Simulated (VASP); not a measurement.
# BH7C16 in VASP: notebook

The runs below take BH7C16 through single point, with PBE.

Everything below comes from runs of VASP 6.6.1. Logs are shortened: lines on timing, memory, paths and dates and some standing lists are left out, and cuts for length are marked.

## Step 1: The cell of the first run

The cell holds a slab with vacuum, 24 atoms: a = 5.049 Å, b = 5.049 Å, c = 16.676 Å, α = 90.00°, β = 90.00°, γ = 60.00°.

## Step 2: Single point, PBE

INCAR reads:

```
PREC     = Accurate       # precision mode
ENCUT    = 520            # plane-wave cutoff, eV
EDIFF    = 1E-6           # SCF threshold, eV
ISMEAR   = 0              # smearing method
SIGMA    = 0.05           # smearing width, eV
LREAL    = Auto         
LASPH    = T              # aspherical terms in the spheres
NELM     = 100            # most SCF steps
ALGO     = Normal         # electronic algorithm
ISIF     = 2              # what is computed and relaxed
LWAVE    = F              # write WAVECAR
LCHARG   = F              # write CHGCAR
GGA      = PE             # functional
NBANDS   = 55             # bands
```

KPOINTS reads:

```
regular mesh
0
Gamma
  3 3 1
```

POSCAR reads:

```
BH7C16
1.0
    5.0487420000      0.0000000000      0.0000000000
    2.5243710000      4.3723390000      0.0000000000
    0.0000000000      0.0000000000     16.6764260000
H C B
7 16 1
Direct
    0.1666667848      0.1666666285      0.0599648870
    0.6666667848      0.1666666285      0.0599648870
    0.1666666285      0.6666667429      0.0599648870
    0.6666666285      0.6666667429      0.0599648870
    1.5000620590      0.0023822490      0.3479508739
    0.5527173041      0.5646764809      0.4296026619
    0.9515049888      0.1983855781      0.3498681912
    0.1666667848      0.1666666285      0.1259262626
    0.6666667848      0.1666666285      0.1259262626
    0.1666666285      0.6666667429      0.1259262626
    0.6666666285      0.6666667429      0.1259262626
   -0.1666666285      0.3333332571      0.1568252694
    0.3333333715      0.3333332571      0.1568252694
   -0.1666665867      0.8333333715      0.1568252694
    0.3333334133      0.8333333715      0.1568252694
   -0.1736720552      0.3423606907      0.2441138167
    0.3219543283      0.3466192809      0.2559038729
   -0.1770746411      0.8468240912      0.2526372857
    0.3288865773      0.8410992377      0.2530897807
   -0.0116016395      0.0187970329      0.2740591419
    0.4903786195      0.0139321311      0.2817756634
   -0.0252787883      0.5134796273      0.2797274428
    0.5063603899      0.5038166071      0.2822292378
    0.6917244995      0.4642231538      0.3640944409
```

Potentials or basis: VASP PAW PBE potentials, release 64 (H, C, B).

The run is started by

```sh
$ cat potpaw_PBE.64/H/POTCAR potpaw_PBE.64/C/POTCAR potpaw_PBE.64/B/POTCAR > POTCAR
$ mpirun -np 1 vasp_std > vasp.out
```

OUTCAR:

```text
PREC = Accurate
   ENCUT = 520
   EDIFF = 1E-6
   ISMEAR = 0
   LREAL = Auto
   LASPH = T
   NELM = 100
   ISIF = 2
   GGA = PE

 ion  position               nearest neighbor table
   1  0.167  0.167  0.060-   8 1.10
   2  0.667  0.167  0.060-   9 1.10
   3  0.167  0.667  0.060-  10 1.10
   4  0.667  0.667  0.060-  11 1.10
   5  0.500  0.002  0.348-  21 1.10
   6  0.553  0.565  0.430-  24 1.26
   7  0.952  0.198  0.350-  24 1.35
   8  0.167  0.167  0.126-   1 1.10  13 1.55  15 1.55  12 1.55
   9  0.667  0.167  0.126-   2 1.10  12 1.55  14 1.55  13 1.55
  10  0.167  0.667  0.126-   3 1.10  14 1.55  15 1.55  13 1.55
  11  0.667  0.667  0.126-   4 1.10  15 1.55  14 1.55  12 1.55
  12  0.833  0.333  0.157-  16 1.46   9 1.55   8 1.55  11 1.55
  13  0.333  0.333  0.157-   8 1.55   9 1.55  10 1.55  17 1.65
  14  0.833  0.833  0.157-  10 1.55   9 1.55  11 1.55  18 1.60
  15  0.333  0.833  0.157-  11 1.55   8 1.55  10 1.55  19 1.61
  16  0.826  0.342  0.244-  12 1.46  20 1.50  22 1.52  23 1.54  24 2.10
  17  0.322  0.347  0.256-  21 1.52  23 1.56  22 1.57  13 1.65
  18  0.823  0.847  0.253-  20 1.52  22 1.53  21 1.53  14 1.60
  19  0.329  0.841  0.253-  20 1.53  21 1.54  23 1.55  15 1.61
  20  0.988  0.019  0.274-  16 1.50  18 1.52  19 1.53
  21  0.490  0.014  0.282-   5 1.10  17 1.52  18 1.53  19 1.54
  22  0.975  0.513  0.280-  16 1.52  18 1.53  17 1.57  24 2.11
  23  0.506  0.504  0.282-  16 1.54  19 1.55  17 1.56  24 1.61
  24  0.692  0.464  0.364-   6 1.26   7 1.35  23 1.61  16 2.10  22 2.11

  LATTYP: Found a hexagonal cell.
 ALAT       =     5.0487421480
 C/A-ratio  =     3.3030853055

  Lattice vectors:

 A1 = (  -2.5243710000,  -4.3723390000,   0.0000000000)
 A2 = (   5.0487420000,   0.0000000000,   0.0000000000)
 A3 = (   0.0000000000,   0.0000000000,  16.6764260000)

Analysis of symmetry for initial positions (statically):
=====================================================================
 Subroutine PRICEL returns:
 Original cell was already a primitive cell.

 Routine SETGRP: Setting up the symmetry group for a
 hexagonal supercell.

 Subroutine GETGRP returns: Found  1 space group operations
 (whereof  1 operations were pure point group operations)
 out of a pool of 24 trial point group operations.

The static configuration has the point symmetry C_1 .

Analysis of symmetry for dynamics (positions and initial velocities):
=====================================================================
 Subroutine PRICEL returns:
 Original cell was already a primitive cell.

 Routine SETGRP: Setting up the symmetry group for a
 hexagonal supercell.

 Subroutine GETGRP returns: Found  1 space group operations
 (whereof  1 operations were pure point group operations)
 out of a pool of 24 trial point group operations.

The dynamic configuration has the point symmetry C_1 .

 Subroutine INISYM returns: Found  1 space group operations
 (whereof  1 operations are pure point group operations),
 and found     1 'primitive' translations

----------------------------------------------------------------------------------------

                                     Primitive cell

  volume of cell :     368.1290

  direct lattice vectors                    reciprocal lattice vectors
     5.048742000  0.000000000  0.000000000     0.198069143 -0.114355268  0.000000000
     2.524371000  4.372339000  0.000000000     0.000000000  0.228710537  0.000000000
     0.000000000  0.000000000 16.676426000     0.000000000  0.000000000  0.059964887

  length of vectors
     5.048742000  5.048742148 16.676426000     0.228710544  0.228710537  0.059964887

  position of ions in fractional coordinates (direct lattice)
     0.166666785  0.166666629  0.059964887
     0.666666785  0.166666629  0.059964887
     0.166666629  0.666666743  0.059964887
     0.666666629  0.666666743  0.059964887
     0.500062059  0.002382249  0.347950874
     0.552717304  0.564676481  0.429602662
[... 16 lines left out ...]
     0.506360390  0.503816607  0.282229238
     0.691724499  0.464223154  0.364094441

  ion indices of the primitive-cell ions
   primitive index   ion index
                 1           1
                 2           2
                 3           3
                 4           4
                 5           5
                 6           6
[... 16 lines left out ...]
                23          23
                24          24

----------------------------------------------------------------------------------------

 KPOINTS: regular mesh

Automatic generation of k-mesh.
 Grid dimensions read from file:
 generate k-points for:    3    3    1

 Generating k-lattice:

  Cartesian coordinates                     Fractional coordinates (reciprocal lattice)
     0.066023048 -0.038118423  0.000000000     0.333333333 -0.000000000  0.000000000
     0.000000000  0.076236846  0.000000000     0.000000000  0.333333333  0.000000000
[... 57 lines left out ...]
     AMIX     =   0.40;   BMIX     =  1.00
     AMIX_MAG =   1.60;   BMIX_MAG =  1.00
  volume/ion in A,a.u.               =      15.34       103.51
  Fermi-wavevector in a.u.,A,eV,Ry     =   0.959000  1.812248 12.513027  0.919682
  Thomas-Fermi vector in A             =   2.088158
   LORBIT       =      0    0 simple, 1 ext, 2 COOP (PROOUT), +10 PAW based schemes
   GGA     = PE    functional components
   LHFCALC =     F    Hartree Fock is set to
   AEXX    =    0.0000 exact exchange contribution
   IVDW    =     0    specifies the selected vdW correction
   LEPSILON=     F    determine dielectric tensor
   LRPA    =     F    only Hartree local field effects (RPA)
 non-spin polarized calculation
 Gauss-broadening in eV      SIGMA  =   0.05
  energy-cutoff  :      520.00
  volume of cell :      368.13
 maximum number of plane-waves:      9916
 NGX is ok and might be reduce to    40

 number of electron      74.0000003 magnetization

 Free energy of the ion-electron system (eV)
  ---------------------------------------------------
  ext. energy  EPLUGINS =         0.00000000
  ---------------------------------------------------
  free energy    TOTEN  =      -172.80053975 eV

  energy without entropy =     -172.80053975  energy(sigma->0) =     -172.80053975

 E-fermi :  -0.5897     XC(G=0):  -5.1817

 val. band max:       -0.9030498155   @ k =   0.0000   0.0000   0.0000
 cond. band min:       0.9245112924   @ k =   0.0000   0.0000   0.0000
 fundamental gap:      1.8275611079
 Fermi energy:        -0.5897090609

 k-point     1 :       0.0000    0.0000    0.0000
  band No.  band energies     occupation
      1     -20.5935      2.00000
      2     -17.9979      2.00000
      3     -15.7825      2.00000
      4     -15.2399      2.00000
      5     -14.9663      2.00000
      6     -14.4089      2.00000
[... 41 lines left out ...]
     48       5.9332      0.00000
     49       6.2691      0.00000

 k-point     2 :       0.3333    0.0000    0.0000
  band No.  band energies     occupation
      1     -19.9444      2.00000
      2     -17.9426      2.00000
      3     -17.3362      2.00000
      4     -16.1994      2.00000
      5     -15.8716      2.00000
      6     -15.4029      2.00000
[... 41 lines left out ...]
     48       6.3690      0.00000
     49       6.5348      0.00000

 k-point     3 :       0.3333    0.3333    0.0000
  band No.  band energies     occupation
      1     -19.9410      2.00000
      2     -17.9606      2.00000
      3     -17.3376      2.00000
      4     -16.1543      2.00000
      5     -15.8971      2.00000
      6     -15.4156      2.00000
[... 41 lines left out ...]
     48       6.4680      0.00000
     49       6.6320      0.00000

 k-point     4 :       0.0000    0.3333    0.0000
  band No.  band energies     occupation
      1     -19.9308      2.00000
      2     -17.9830      2.00000
      3     -17.3506      2.00000
      4     -16.1009      2.00000
      5     -15.9303      2.00000
      6     -15.4222      2.00000
[... 41 lines left out ...]
     48       6.5238      0.00000
     49       6.8717      0.00000

 k-point     5 :      -0.3333    0.3333    0.0000
  band No.  band energies     occupation
      1     -18.9643      2.00000
      2     -18.5356      2.00000
      3     -18.2418      2.00000
      4     -16.3254      2.00000
      5     -16.0884      2.00000
      6     -15.7597      2.00000
[... 41 lines left out ...]
     48       6.6868      0.00000
     49       6.8438      0.00000
 [bands above 49 left out]

------------------------ aborting loop because EDIFF is reached ----------------------------------------

  FORCE on cell =-STRESS in cart. coord.  units (eV):
  Direction    XX          YY          ZZ          XY          YZ          ZX
  --------------------------------------------------------------------------------------
  -------------------------------------------------------------------------------------
  Total       -5.3145657      0.0096003     -0.2190571      0.8449606     -5.5144370      2.6520057
  in kB      -23.1301462      0.0417828     -0.9533843      3.6774525    -24.0000294     11.5421059
  external PRESSURE =      -8.0139159 kB  Pullay stress =       0.0000000 kB

 VOLUME and BASIS-vectors are now :
 -----------------------------------------------------------------------------
  energy-cutoff  :      520.00
  volume of cell :      368.13
      direct lattice vectors                 reciprocal lattice vectors
     5.048742000  0.000000000  0.000000000     0.198069143 -0.114355268  0.000000000
     2.524371000  4.372339000  0.000000000     0.000000000  0.228710537  0.000000000
     0.000000000  0.000000000 16.676426000     0.000000000  0.000000000  0.059964887

 POSITION                                       TOTAL-FORCE (eV/Angst)
 -----------------------------------------------------------------------------------
      1.26219      0.72872      1.00000         0.040610     -0.008395     -0.202938
      3.78656      0.72872      1.00000        -0.057107      0.030244     -0.186925
      2.52437      2.91489      1.00000        -0.013233      0.050389     -0.195407
      5.04874      2.91489      1.00000        -0.008497      0.082430     -0.149772
      2.53070      0.01042      5.80258         0.004602      0.055717      0.026434
      4.21598      2.46896      7.16424         0.979289     -0.617000     -0.513937
[... 16 lines left out ...]
      3.82830      2.20286      4.70657        -0.181649     -0.031180     -0.224021
      4.66421      2.02974      6.07179        -0.184010      0.849269      0.388922
 -----------------------------------------------------------------------------------
    total drift:                                0.021302      0.015453     -0.056773

  FREE ENERGIE OF THE ION-ELECTRON SYSTEM (eV)
  ---------------------------------------------------
  free  energy   TOTEN  =      -172.8005397544 eV

  energy  without entropy=     -172.8005397544  energy(sigma->0) =     -172.80053975
```

Wall time 9.6 min (1 thread of Intel Xeon 8259CL, shared host); peak memory 0.47 GiB.

Results:

| Item | Value |
| --- | --- |
| Free energy | -172.8005 eV |
| Largest force | 3.312 eV/Å |
| Band gap on the k mesh | 1.83 eV |

Forces in eV/Å, atoms in the order of the input:
```
H    0.041 -0.008 -0.203
H   -0.057  0.030 -0.187
H   -0.013  0.050 -0.195
H   -0.008  0.082 -0.150
H    0.005  0.056  0.026
H    0.979 -0.617 -0.514
H   -0.337 -1.439  0.621
C    0.092  0.025  1.138
C   -0.121  0.011  1.102
C    0.011 -0.080  1.427
C   -0.013  0.088  1.158
C    0.053  0.175 -3.307
C   -0.227  0.542  0.099
C    0.002  0.480 -0.885
C   -0.154  0.261 -0.583
C    0.102  0.123 -0.389
C   -0.038 -0.097 -0.258
C   -0.231 -0.437  0.329
C    0.108  0.033 -0.125
C    0.152  0.072  0.239
C   -0.131  0.006  0.051
C    0.150 -0.176  0.441
C   -0.182 -0.031 -0.224
B   -0.184  0.849  0.389
```

Caveat: the k points lie up to 0.48 Å⁻¹ apart; there is no dipole correction, which matters where the two faces differ.

## Step 3: Single point, PBE

INCAR reads:

```
PREC = Accurate
ENCUT = 520
EDIFF = 1E-7
ISMEAR = 0
SIGMA = 0.05
LREAL = Auto
LASPH = True
NELM = 100
ALGO = Normal
ISIF = 2
LWAVE = False
LCHARG = False
GGA = PE
NBANDS = 55
```

KPOINTS is that of step 2.

POSCAR reads:

```
BH7C16
1.0
    5.0487420000      0.0000000000      0.0000000000
    2.5243710000      4.3723390000      0.0000000000
    0.0000000000      0.0000000000     16.6764260000
H C B
7 16 1
Direct
    0.1666667848      0.1666666285      0.0599648870
    0.6666667848      0.1666666285      0.0599648870
    0.1666666285      0.6666667429      0.0599648870
    0.6666666285      0.6666667429      0.0599648870
    1.4980129177      0.0038283857      0.3491713392
    0.7719354336      0.5590296178      0.4021373644
    0.8325209267      0.1772083546      0.4066849216
    0.1666667848      0.1666666285      0.1259262626
    0.6666667848      0.1666666285      0.1259262626
    0.1666666285      0.6666667429      0.1259262626
    0.6666666285      0.6666667429      0.1259262626
   -0.1666666285      0.3333332571      0.1568252694
    0.3333333715      0.3333332571      0.1568252694
   -0.1666665867      0.8333333715      0.1568252694
    0.3333334133      0.8333333715      0.1568252694
   -0.1655995902      0.3342137927      0.2438015795
    0.3363109898      0.3312554219      0.2548329600
   -0.1638695870      0.8326419795      0.2566789191
    0.3365088888      0.8305520226      0.2554828595
   -0.0000900223      0.0083397010      0.2775613312
    0.5014413894     -0.0004382094      0.2830485381
   -0.0004344993      0.4926905256      0.2790162592
    0.5128858904      0.4914243841      0.2832509196
    0.7453331458      0.3821855991      0.3578197751
```

Potentials or basis: VASP PAW PBE potentials, release 64 (H, C, B).

The run is started by

```sh
$ cat potpaw_PBE.64/H/POTCAR potpaw_PBE.64/C/POTCAR potpaw_PBE.64/B/POTCAR > POTCAR
$ mpirun -np 1 vasp_std > vasp.out
```

Run time: 10 min. Hardware: 1 thread of Intel Xeon 8259CL, shared host; peak memory 0.47 GiB.

The run converged. Its results:

| Quantity | Value |
| --- | --- |
| Free energy | -172.2400 eV |
| Largest force | 3.546 eV/Å |
| Band gap on the k mesh | 0.81 eV |

Forces in eV/Å, atoms in the order of the input:
```
H    0.036 -0.034 -0.289
H   -0.074 -0.073 -0.284
H   -0.020  0.022 -0.228
H    0.026  0.125 -0.270
H   -0.007 -0.034  0.011
H    0.177  0.101  0.026
H   -0.316 -0.249 -0.052
C    0.092 -0.026  1.213
C   -0.053  0.040  1.357
C    0.021 -0.025  1.753
C   -0.040  0.000  1.449
C   -0.165  0.166 -3.538
C   -0.017  0.035 -0.206
C    0.289 -0.038 -0.556
C   -0.118 -0.029 -0.282
C    0.086 -0.140  0.249
C   -0.028 -0.002 -0.008
C   -0.082 -0.161 -0.006
C    0.163  0.082 -0.004
C   -0.068 -0.140 -0.280
C   -0.079  0.039  0.025
C   -0.145  0.104 -0.130
C   -0.141  0.151 -0.324
B    0.460  0.088  0.377
```

Levels at points of the mesh, in eV from the valence-band top:
```tsv
k point	band 34	band 35	band 36	band 37	band 38	band 39	band 40	band 41
(0.00, 0.00, 0.00)	-1.78	-0.56	-0.51	-0.02	0.86	3.00	3.60	4.44
```

Caveat: the k points lie up to 0.48 Å⁻¹ apart; there is no dipole correction, which matters where the two faces differ.

## Step 4: Single point, PBE

INCAR reads:

```
PREC = Accurate ; ENCUT = 520
EDIFF = 1E-6 ; ISMEAR = 0
SIGMA = 0.05 ; LREAL = Auto
LASPH = T ; NELM = 80
ALGO = Normal ; ISIF = 2
LWAVE = F ; LCHARG = F
GGA = PE ; NBANDS = 55
```

KPOINTS reads:

```
Automatic mesh
0
Gamma
  3 3 1
```

POSCAR reads:

```
BH7C16
1.0
    5.0487420000      0.0000000000      0.0000000000
    2.5243710000      4.3723390000      0.0000000000
    0.0000000000      0.0000000000     16.6764260000
H C B
7 16 1
Direct
    0.1666667848      0.1666666285      0.0599648870
    0.6666667848      0.1666666285      0.0599648870
    0.1666666285      0.6666667429      0.0599648870
    0.6666666285      0.6666667429      0.0599648870
    1.0039487878     -0.0066037880      0.3470971538
    0.2703556237      0.3051707564      0.4003982028
    0.6930765599     -0.0883252648      0.4225357999
    0.1666667848      0.1666666285      0.1259262626
    0.6666667848      0.1666666285      0.1259262626
    0.1666666285      0.6666667429      0.1259262626
    0.6666666285      0.6666667429      0.1259262626
   -0.1666666285      0.3333332571      0.1568252694
    0.3333333715      0.3333332571      0.1568252694
   -0.1666667848      0.8333333715      0.1568252694
    0.3333332152      0.8333333715      0.1568252694
   -0.1641931485      0.3268461114      0.2533478097
    0.3356830328      0.3301891733      0.2526036454
   -0.1637616697      0.8281732043      0.2513734058
    0.3395080765      0.8255428044      0.2526747638
    0.0074459606     -0.0094743340      0.2811178486
    0.5030538832     -0.0020794362      0.2835526029
    0.0041785373      0.4916851141      0.2678461800
    0.5050808825      0.4901735661      0.2761888549
    0.4964283936      0.0788719722      0.3764346149
```

The run is started by

```sh
$ cat potpaw_PBE.64/H/POTCAR potpaw_PBE.64/C/POTCAR potpaw_PBE.64/B/POTCAR > POTCAR
$ mpirun -np 1 vasp_std > vasp.out
```

It took 9.1 min on 1 thread of Intel Xeon 8259CL, shared host; peak memory 0.47 GiB.

It converged, with:

* Free energy: -172.7995 eV
* Largest force: 1.722 eV/Å
* Band gap on the k mesh: 0.31 eV (least direct gap 0.64 eV)

Forces in eV/Å, atoms in the order of the input:
```
H    0.019  0.019 -0.128
H   -0.033  0.029 -0.102
H    0.004 -0.011 -0.137
H    0.013 -0.042 -0.148
H   -0.001 -0.001  0.028
H   -0.019  0.030  0.001
H    0.013  0.019  0.005
C   -0.052 -0.122  1.252
C    0.049 -0.052  1.397
C    0.039  0.035  1.320
C   -0.053  0.034  1.305
C    0.049 -0.237 -1.538
C   -0.170  0.188 -1.703
C   -0.050  0.094 -1.125
C    0.225  0.005 -0.470
C   -0.006 -0.004  0.016
C   -0.005 -0.024 -0.040
C    0.002  0.012  0.008
C    0.008  0.003  0.007
C    0.020 -0.008  0.000
C   -0.004  0.013  0.016
C   -0.004  0.006  0.009
C    0.007  0.021  0.024
B   -0.050 -0.008  0.002
```

Levels at points of the mesh, in eV from the valence-band top:
```tsv
k point	band 35	band 36	band 37	band 38	band 39	band 40
(0.00, 0.00, 0.00)	-1.26	-1.24	-0.51	0.31	2.42	2.48
```

Caveat: the k points lie up to 0.48 Å⁻¹ apart; there is no dipole correction, which matters where the two faces differ.

## Step 5: Overview

```csv
cell,gap on the mesh (eV),largest force (eV/Å)
"as given, atomic positions A",1.83,3.31
"as given, atomic positions B",0.81,3.55
"as given, atomic positions C",0.31,1.72
```

Alike in all rows: task single point; level PBE; potentials or basis VASP PAW PBE potentials, release 64 (H, C, B); no spin polarisation; k mesh 3 × 3 × 1; cutoff (eV) 520; smearing gaussian 0.05 eV.

Caveats: all runs use coarse meshes; there is no dipole correction, which matters where the two faces differ.

Total energies depend on the potentials used, so only differences within one code and one set of settings carry meaning.
